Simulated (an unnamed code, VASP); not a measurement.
**Ge in VASP and in the unnamed code**

```
Ge
1.0
     3.96288    0.00000    0.00000
    -1.98144    3.43196    0.00000
     0.00000    0.00000   14.03852
Ge
8
Direct
  0.00000 0.00000 0.40959
  0.00000 0.00000 0.59041
  0.00000 0.00000 0.90959
  0.00000 0.00000 0.09041
  0.33333 0.66667 0.34420
  0.66667 0.33333 0.65580
  0.66667 0.33333 0.84420
  0.33333 0.66667 0.15580
```

Alike in both runs: task single point; functional PBE; k mesh 15 × 15 × 4; occupations gaussian, width 0.15 eV; no spin polarisation.

|  | VASP | unnamed code |
| --- | --- | --- |
| version | VASP 6.6.1 | unnamed code |
| potentials or method | VASP PAW PBE potentials, release 64 (Ge_d) | scalar-relativistic, plane waves, PAW |
| plane-wave cutoff (eV) | 520 | 420 |
| valence electrons in the cell | 112 | 112 |

|  | VASP | unnamed code | unnamed code less VASP |
| --- | --- | --- | --- |
| gap on the k mesh at the Fermi level (eV) | none | none | - |
| pressure (GPa) | 0.4 | 0.4 | +0.01 |
| traceless stress, the component that is largest in VASP (GPa) | -6.16 | -6.16 | -0.002 |
| rms of the force components (eV/Å) | 0.129 | 0.130 | +0.0009 |

Atom by atom the forces differ by 0.002 eV/Å (rms over components). A gap of «none» marks a metal or a gap that the smearing closes.

Run times:

|  | VASP | unnamed code |
| --- | --- | --- |
| wall time | not given | 10 s |
| run on | 1 core | 4 threads |
| processor | Intel Xeon 6975P-C (Granite Rapids) | Arm Neoverse V2 |
| launch command | `mpirun -np 1 vasp_std > vasp.out` | `dft run input.yaml --threads 4 --pin off --max-ram 8192MiB --backend cpu --events-out ev --progress --plain --runs-dir out` |

Each time is that of a single run on a host shared with other jobs, which can slow it. A time includes anything else that the run computed. The unnamed code was a development build.
